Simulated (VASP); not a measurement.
# LaAs (P1) in VASP: a series of runs

The runs below take LaAs through single point, with LDA.

All numbers are computed with VASP 6.6.1; they aren't measurements. Logs are shortened: lines on timing, memory, paths and dates and some standing lists are left out, and cuts for length are marked.

## (1) The cell of the first run

The typed cell holds 2 atoms: a = 4.270 Å, b = 4.357 Å, c = 4.390 Å, α = 61.87°, β = 59.83°, γ = 59.12°.

## (2) Single point, LDA

The input, INCAR:

```
SYSTEM = LaAs
PREC     = Accurate       ! precision mode
ENCUT    = 520            ! plane-wave cutoff, eV
EDIFF    = 1E-7           ! SCF threshold, eV
ISMEAR   = -1             ! smearing method
SIGMA    = 0.1            ! smearing width, eV
LREAL    = .FALSE.        ! projectors in reciprocal space
LASPH    = .TRUE.         ! aspherical terms in the spheres
NELM     = 100            ! most SCF steps
ALGO     = Normal         ! electronic algorithm
ISIF     = 2              ! what is computed and relaxed
LWAVE    = .FALSE.        ! write WAVECAR
LCHARG   = .FALSE.        ! write CHGCAR
GGA      = CA             ! functional
NBANDS   = 15             ! bands
```

The input, KPOINTS:

```
Automatic mesh
0
G
  6 6 6
  0 0 0
```

The input, POSCAR:

```
LaAs
1.0
    0.0609300000      3.0083500000      3.0295100000
    3.0377100000     -0.0333200000      3.1237600000
    3.0708700000      3.1357700000     -0.0664800000
La As
1 1
Direct
    0.4880000000      0.5057300000      0.5221300000
    0.0239600000      0.9866400000      0.9817300000
```

Potentials or basis: VASP PAW LDA potentials, release 64 (La, As).

On the command line:

```sh
> cat potpaw_LDA.64/La/POTCAR potpaw_LDA.64/As/POTCAR > POTCAR
> mpirun -np 1 vasp_std > vasp.out
```

OUTCAR:

```text
SYSTEM = LaAs
   PREC = Accurate
   ENCUT = 520
   EDIFF = 1E-7
   ISMEAR = -1
   LREAL = .FALSE.
   LASPH = .TRUE.
   NELM = 100
   ISIF = 2
   GGA = CA

 ion  position               nearest neighbor table
   1  0.488  0.506  0.522-   2 2.84   2 3.06   2 3.07   2 3.12   2 3.17   2 3.20
   2  0.024  0.987  0.982-   1 2.84   1 3.06   1 3.07   1 3.12   1 3.17   1 3.20

  Warning from LATTYP: Got some problem with cell dimensions!
  Tried to take original basis but could not verify dimensions!
  LATTYP: Found a triclinic cell.
 ALAT       =     4.3573694822
 B/A-ratio  =     0.9799198198
 C/A-ratio  =     1.0320154206
 COS(alpha) =     0.0067241888
 COS(beta)  =     0.5088361485
 COS(gamma) =     0.5132007318

  Lattice vectors:

 A1 = (   3.0377100000,  -0.0333200000,   3.1237600000)
 A2 = (   0.0609300000,   3.0083500000,   3.0295100000)
 A3 = (  -0.0331600000,  -3.1690900000,   3.1902400000)

Analysis of symmetry for initial positions (statically):
=====================================================================
 Subroutine PRICEL returns:
 Original cell was already a primitive cell.

 Routine SETGRP: Setting up the symmetry group for a
 triclinic supercell.

 Subroutine GETGRP returns: Found  1 space group operations
 (whereof  1 operations were pure point group operations)
 out of a pool of  2 trial point group operations.

The static configuration has the point symmetry C_1 .

Analysis of symmetry for dynamics (positions and initial velocities):
=====================================================================
 Subroutine PRICEL returns:
 Original cell was already a primitive cell.

 Routine SETGRP: Setting up the symmetry group for a
 triclinic supercell.

 Subroutine GETGRP returns: Found  1 space group operations
 (whereof  1 operations were pure point group operations)
 out of a pool of  2 trial point group operations.

The dynamic configuration has the point symmetry C_1 .

 Subroutine INISYM returns: Found  1 space group operations
 (whereof  1 operations are pure point group operations),
 and found     1 'primitive' translations

----------------------------------------------------------------------------------------

                                     Primitive cell

  volume of cell :      58.0367

  direct lattice vectors                    reciprocal lattice vectors
     0.060930000  3.008350000  3.029510000    -0.168741200  0.168765840  0.165893061
     3.037710000 -0.033320000  3.123760000     0.167132973 -0.160368980  0.155887456
     3.070870000  3.135770000 -0.066480000     0.163660427  0.155288746 -0.157495677

  length of vectors
     4.269872718  4.357369482  4.389500614     0.290647568  0.279199820  0.275143996

  position of ions in fractional coordinates (direct lattice)
     0.488000000  0.505730000  0.522130000
     0.023960000  0.986640000  0.981730000

  ion indices of the primitive-cell ions
   primitive index   ion index
                 1           1
                 2           2

----------------------------------------------------------------------------------------

 KPOINTS: Automatic mesh

Automatic generation of k-mesh.
 Grid dimensions read from file:
 generate k-points for:    6    6    6

 Generating k-lattice:

  Cartesian coordinates                     Fractional coordinates (reciprocal lattice)
    -0.028123533  0.028127640  0.027648843     0.166666667  0.000000000  0.000000000
     0.027855496 -0.026728163  0.025981243     0.000000000  0.166666667  0.000000000
     0.027276738  0.025881458 -0.026249280    -0.000000000 -0.000000000  0.166666667

  Length of vectors
     0.048441261  0.046533303  0.045857333

  Shift w.r.t. Gamma in fractional coordinates (k-lattice)
     0.000000000  0.000000000  0.000000000

 Subroutine IBZKPT returns following result:
 ===========================================

 Found    112 irreducible k-points:

 Following reciprocal coordinates:
            Coordinates               Weight
  0.000000  0.000000  0.000000      1.000000
  0.166667  0.000000 -0.000000      2.000000
  0.333333  0.000000 -0.000000      2.000000
  0.500000  0.000000 -0.000000      1.000000
  0.000000  0.166667  0.000000      2.000000
  0.166667  0.166667 -0.000000      2.000000
[... 16 lines left out ...]
  0.333333  0.000000  0.166667      2.000000
  0.500000  0.000000  0.166667      2.000000
 [... further k-points ...]
   k-points           NKPTS =    112   k-points in BZ     NKDIM =    112   number of bands    NBANDS=     15
   number of dos      NEDOS =    301   number of ions     NIONS =      2
   total plane-waves  NPLWV =  36864
   dimension x,y,z NGX =    32 NGY =   32 NGZ =   36
   dimension x,y,z NGXF=    64 NGYF=   64 NGZF=   72
   ions per type =               1   1
   NGX,Y,Z   is equivalent  to a cutoff of  12.46, 12.21, 13.63 a.u.
   NGXF,Y,Z  is equivalent  to a cutoff of  24.92, 24.42, 27.27 a.u.
 SYSTEM =  LaAs
   PREC   = accura    normal or accurate (medium, high low for compatibility)
   ISTART =      0    job   : 0-new  1-cont  2-samecut
   ICHARG =      2    charge: 1-file 2-atom 10-const
   ISPIN  =      1    spin polarized calculation?
   LNONCOLLINEAR =      F non collinear calculations
   LSORBIT =      F    spin-orbit coupling
   LASPH  =      T    aspherical Exc in radial PAW
   ENCUT  =  520.0 eV  38.22 Ry    6.18 a.u.   7.94  8.10  8.16*2*pi/ulx,y,z
   NELM   =    100;   NELMIN=  2; NELMDL= -5     # of ELM steps
   EDIFF  = 0.1E-06   stopping-criterion for ELM
   LREAL  =      F    real-space projection
   EDIFFG = 0.1E-05   stopping-criterion for IOM
   NSW    =      0    number of steps for IOM
   IBRION =     -1    ionic relax: 0-MD 1-quasi-New 2-CG
   NFREE  =      0    steps in history (QN), initial steepest desc. (CG)
   ISIF   =      2    stress and relaxation
   ISYM   =      2    0-nonsym 1-usesym 2-fastsym
   POTIM  = 0.5000    time-step for ionic-motion
   TEBEG  =    0.0;   TEEND  =   0.0 temperature during run
   PSTRESS=    0.0 pullay stress
   NELECT =      16.0000    total number of electrons
   NUPDOWN=      -1.0000    fix difference up-down
   EMIN   =  10.00;   EMAX   =-10.00  energy-range for DOS
   EFERMI =   0.00;   METHOD = LEGACY
   ISMEAR =    -1;   SIGMA  =   0.10  broadening in eV -4-tet -1-fermi 0-gaus
   EFERMI_NEDOS =   21; number of points for ismear=-14 and -15
   IALGO  =     38    algorithm
   IMIX   =      4    mixing-type and parameters
     AMIX     =   0.40;   BMIX     =  1.00
     AMIX_MAG =   1.60;   BMIX_MAG =  1.00
  volume/ion in A,a.u.               =      29.02       195.83
  Fermi-wavevector in a.u.,A,eV,Ry     =   1.065485  2.013475 15.446125  1.135258
  Thomas-Fermi vector in A             =   2.201038
   LORBIT       =      0    0 simple, 1 ext, 2 COOP (PROOUT), +10 PAW based schemes
   GGA     = CA    functional components
   LHFCALC =     F    Hartree Fock is set to
   AEXX    =    0.0000 exact exchange contribution
   IVDW    =     0    specifies the selected vdW correction
   LEPSILON=     F    determine dielectric tensor
   LRPA    =     F    only Hartree local field effects (RPA)
 non-spin polarized calculation
  energy-cutoff  :      520.00
  volume of cell :       58.04
 maximum number of plane-waves:      1580
   NGX = 15   NGY = 17   NGZ = 17

 number of electron      16.0000000 magnetization

 Free energy of the ion-electron system (eV)
  ---------------------------------------------------
  ext. energy  EPLUGINS =         0.00000000
  ---------------------------------------------------
  free energy    TOTEN  =       -13.93813438 eV

  energy without entropy =      -13.93016669  energy(sigma->0) =      -13.93415053

 E-fermi :   5.9912     XC(G=0):  -9.8619

 val. band max:        5.9652395745   @ k =   0.0000   0.0000   0.0000
 cond. band min:       6.0500528644   @ k =   0.0000   0.3333   0.3333
 fundamental gap:      0.0848132899
 Fermi energy:         5.9912039050

 k-point     1 :       0.0000    0.0000    0.0000
  band No.  band energies     occupation
      1     -26.0232      2.00000
      2      -9.6630      2.00000
      3      -9.6282      2.00000
      4      -9.5966      2.00000
      5      -3.9995      2.00000
      6       5.6894      1.90676
      7       5.8820      1.49765
      8       5.9652      1.12910
      9       7.3418      0.00000
     10       7.5058      0.00000
     11       7.8066      0.00000
     12       8.1398      0.00000
     13       8.3655      0.00000
     14       8.5022      0.00000
     15       8.6184      0.00000

 k-point     2 :       0.1667    0.0000   -0.0000
  band No.  band energies     occupation
      1     -26.0115      2.00000
      2      -9.7989      2.00000
      3      -9.6535      2.00000
      4      -9.6426      2.00000
      5      -3.6713      2.00000
      6       4.7849      1.99999
      7       5.0940      1.99975
      8       5.3292      1.99734
      9       7.4846      0.00000
     10       7.6103      0.00000
     11       7.7732      0.00000
     12       8.4523      0.00000
     13       8.4857      0.00000
     14       8.5342      0.00000
     15       8.6264      0.00000

 k-point     3 :       0.3333    0.0000   -0.0000
  band No.  band energies     occupation
      1     -25.9880      2.00000
      2     -10.1197      2.00000
      3      -9.6788      2.00000
      4      -9.6710      2.00000
      5      -3.0094      2.00000
      6       3.3458      2.00000
      7       4.2519      2.00000
      8       4.4330      2.00000
      9       7.7273      0.00000
     10       8.1215      0.00000
     11       8.1824      0.00000
     12       8.5288      0.00000
     13       8.5391      0.00000
     14       8.5942      0.00000
     15       8.6352      0.00000
[... 343 lines left out ...]
 k-point    23 :       0.3333    0.0000    0.1667
  band No.  band energies     occupation
      1     -25.9900      2.00000
      2     -10.0139      2.00000
      3      -9.7281      2.00000
      4      -9.6856      2.00000
      5      -3.2764      2.00000
      6       3.6127      2.00000
      7       4.7209      1.99999
      8       5.1080      1.99971
      9       6.9598      0.00012
     10       8.1982      0.00000
     11       8.2685      0.00000
     12       8.4809      0.00000
     13       8.5150      0.00000
     14       8.5625      0.00000
     15       8.6723      0.00000

 k-point    24 :       0.5000    0.0000    0.1667
  band No.  band energies     occupation
      1     -25.9747      2.00000
      2     -10.1894      2.00000
      3      -9.7497      2.00000
      4      -9.7169      2.00000
      5      -2.9153      2.00000
      6       3.1742      2.00000
      7       4.1835      2.00000
      8       4.4381      2.00000
      9       7.6930      0.00000
     10       8.2562      0.00000
     11       8.2958      0.00000
     12       8.5150      0.00000
     13       8.5227      0.00000
     14       8.5986      0.00000
     15       8.6363      0.00000

 [... further k-points ...]
[... 5 lines left out ...]
  --------------------------------------------------------------------------------------
  -------------------------------------------------------------------------------------
  Total        0.6699094     -1.2971652     -1.5273817     -0.3149052      0.5582845      0.0216152
  in kB       18.4937137    -35.8099224    -42.1653451     -8.6933661     15.4121651      0.5967163
  external PRESSURE =     -19.8271846 kB  Pullay stress =       0.0000000 kB

 VOLUME and BASIS-vectors are now :
 -----------------------------------------------------------------------------
  energy-cutoff  :      520.00
  volume of cell :       58.04
      direct lattice vectors                 reciprocal lattice vectors
     0.060930000  3.008350000  3.029510000    -0.168741200  0.168765840  0.165893061
     3.037710000 -0.033320000  3.123760000     0.167132973 -0.160368980  0.155887456
     3.070870000  3.135770000 -0.066480000     0.163660427  0.155288746 -0.157495677

 POSITION                                       TOTAL-FORCE (eV/Angst)
 -----------------------------------------------------------------------------------
      3.16939      3.08850      3.02347        -0.773535     -0.080916      0.092262
      6.01335      3.11768      3.08935         0.773535      0.080916     -0.092262
 -----------------------------------------------------------------------------------
    total drift:                               -0.000131     -0.000003      0.000010

  FREE ENERGIE OF THE ION-ELECTRON SYSTEM (eV)
  ---------------------------------------------------
  free  energy   TOTEN  =       -13.9381343767 eV

  energy  without entropy=      -13.9301666931  energy(sigma->0) =      -13.93415053
```

Wall time 70 s (1 thread of Intel Xeon 8259CL, shared host); peak memory 0.26 GiB.

What came out:

| Property | Result |
| --- | --- |
| Free energy | -13.9381 eV |
| Pressure | -2.0 GPa |
| Largest force | 0.783 eV/Å |
| Band gap on the k mesh | zero (bands 8 and 9 overlap by 0.11 eV) |

Forces on the atoms (eV/Å):
```
La  -0.774 -0.081  0.092
As   0.774  0.081 -0.092
```

Stress tensor (GPa, compression positive):
```
 1.85 -0.87  0.06
-0.87 -3.58  1.54
 0.06  1.54 -4.22
```

Levels at points of the mesh, in eV from the Fermi level:
```
           k point  band 6  band 7  band 8  band 9  band 10  band 11
(0.00, 0.00, 0.00)   -0.30   -0.11   -0.03    1.35     1.51     1.82
(0.50, 0.00, 0.00)   -3.27   -2.06   -1.89    2.07     2.27     2.28
(0.00, 0.50, 0.00)   -3.28   -1.86   -1.57    2.03     2.27     2.31
(0.50, 0.50, 0.00)   -1.30   -0.87   -0.19    0.27     2.38     2.44
(0.00, 0.00, 0.50)   -3.29   -1.78   -1.56    2.01     2.29     2.32
(0.50, 0.00, 0.50)   -1.26   -0.88   -0.24    0.29     2.37     2.43
(0.00, 0.50, 0.50)   -1.03   -0.54   -0.28   -0.13     2.37     2.38
(0.50, 0.50, 0.50)   -3.28   -1.97   -1.63    2.04     2.27     2.31
```

Caveat: the stress differs along the axes, from -4 to 2 GPa; semilocal functionals underestimate gaps, and a narrow one can read as zero; spin-orbit coupling is left out, which moves the levels of the heavy elements.

## (3) Single point, LDA

The input, INCAR:

```
SYSTEM = LaAs
  PREC = Accurate
  ENCUT = 520
  EDIFF = 1E-6
  ISMEAR = -1
  SIGMA = 0.1
  LREAL = .FALSE.
  LASPH = .TRUE.
  NELM = 80
  ALGO = Normal
  ISIF = 2
  LWAVE = .FALSE.
  LCHARG = .TRUE.
  LELF = .TRUE.
  LVHAR = .TRUE.
  NBANDS = 15
```

The input, KPOINTS:

```
regular mesh
0
G
  6 6 6
  0 0 0
```

POSCAR, as its differences from that of step 2:

```diff
@@ -9,2 +9,2 @@
     0.4880000000      0.5057300000      0.5221300000
-    0.0239600000      0.9866400000      0.9817300000
+    0.0248037060      0.9858043351      0.9809116979
```

Potentials or basis: VASP PAW LDA potentials, release 64 (La, As).

On the command line:

```sh
> cat potpaw_LDA.64/La/POTCAR potpaw_LDA.64/As/POTCAR > POTCAR
> mpirun -np 1 vasp_std > vasp.out
```

OUTCAR:

```text
SYSTEM = LaAs
   PREC = Accurate
   ENCUT = 520
   EDIFF = 1E-6
   ISMEAR = -1
   LREAL = .FALSE.
   LASPH = .TRUE.
   NELM = 80
   ISIF = 2

 ion  position               nearest neighbor table
   1  0.488  0.506  0.522-   2 2.84   2 3.06   2 3.07   2 3.12   2 3.17   2 3.21
   2  0.025  0.986  0.981-   1 2.84   1 3.06   1 3.07   1 3.12   1 3.17   1 3.21

  Warning from LATTYP: Got some problem with cell dimensions!
  Tried to take original basis but could not verify dimensions!
  LATTYP: Found a triclinic cell.
 ALAT       =     4.3573694822
 B/A-ratio  =     0.9799198198
 C/A-ratio  =     1.0320154206
 COS(alpha) =     0.0067241888
 COS(beta)  =     0.5088361485
[... 616 lines left out ...]
     13       8.5226      0.00000
     14       8.5986      0.00000
     15       8.6364      0.00000

 [... further k-points ...]
[... 5 lines left out ...]
  --------------------------------------------------------------------------------------
  -------------------------------------------------------------------------------------
  Total        0.7226870     -1.2980174     -1.5278409     -0.3141745      0.5586051      0.0239117
  in kB       19.9507079    -35.8334470    -42.1780209     -8.6731928     15.4210146      0.6601127
  external PRESSURE =     -19.3535867 kB  Pullay stress =       0.0000000 kB

 VOLUME and BASIS-vectors are now :
 -----------------------------------------------------------------------------
  energy-cutoff  :      520.00
  volume of cell :       58.04
      direct lattice vectors                 reciprocal lattice vectors
     0.060930000  3.008350000  3.029510000    -0.168741200  0.168765840  0.165893061
     3.037710000 -0.033320000  3.123760000     0.167132973 -0.160368980  0.155887456
     3.070870000  3.135770000 -0.066480000     0.163660427  0.155288746 -0.157495677

 POSITION                                       TOTAL-FORCE (eV/Angst)
 -----------------------------------------------------------------------------------
      3.16939      3.08850      3.02347        -0.802422     -0.081402      0.091904
      6.00835      3.11768      3.08935         0.802422      0.081402     -0.091904
 -----------------------------------------------------------------------------------
    total drift:                               -0.000169      0.000007      0.000014

  FREE ENERGIE OF THE ION-ELECTRON SYSTEM (eV)
  ---------------------------------------------------
  free  energy   TOTEN  =       -13.9341948026 eV

  energy  without entropy=      -13.9263408949  energy(sigma->0) =      -13.93026785
```

OSZICAR:

```text
N       E                     dE             d eps       ncg     rms          rms(c)
DAV:   1     0.123442971262E+03    0.12344E+03   -0.60858E+03  3368   0.140E+03
DAV:   2    -0.687894854159E+00   -0.12413E+03   -0.11381E+03  4103   0.202E+02
DAV:   3    -0.133870441048E+02   -0.12699E+02   -0.12229E+02  4858   0.957E+01
DAV:   4    -0.142032531641E+02   -0.81621E+00   -0.81308E+00  5938   0.176E+01
DAV:   5    -0.142327917504E+02   -0.29539E-01   -0.29533E-01  4487   0.289E+00    0.351E+00
DAV:   6    -0.139672256331E+02    0.26557E+00   -0.80059E-01  5691   0.389E+00    0.202E+00
DAV:   7    -0.139381685925E+02    0.29057E-01   -0.80841E-02  5949   0.156E+00    0.884E-01
DAV:   8    -0.139344521621E+02    0.37164E-02   -0.92705E-03  5845   0.969E-01    0.166E-01
DAV:   9    -0.139342216493E+02    0.23051E-03   -0.18740E-03  6016   0.429E-01    0.682E-02
DAV:  10    -0.139341906299E+02    0.31019E-04   -0.20225E-04  4142   0.719E-02    0.295E-02
DAV:  11    -0.139341954371E+02   -0.48071E-05   -0.40258E-05  6047   0.459E-02    0.765E-03
DAV:  12    -0.139341948026E+02    0.63445E-06   -0.91917E-06  5963   0.219E-02
   1 F= -.13934195E+02 E0= -.13930268E+02  d E =-.785391E-02
```

Run time: 63 s. Hardware: 1 thread of Intel Xeon 8259CL, shared host; peak memory 0.26 GiB.

Results:

| Item | Value |
| --- | --- |
| Free energy | -13.9342 eV |
| Pressure | -1.9 GPa |
| Largest force | 0.812 eV/Å |
| Band gap on the k mesh | zero (bands 8 and 9 overlap by 0.10 eV) |

Forces on the atoms (eV/Å):
```
La  -0.802 -0.081  0.092
As   0.802  0.081 -0.092
```

Caveat: the stress differs along the axes, from -4 to 2 GPa; semilocal functionals underestimate gaps, and a narrow one can read as zero; spin-orbit coupling is left out, which moves the levels of the heavy elements.

The gap in the log of VASP goes by the Fermi energy; the results here count the filled bands.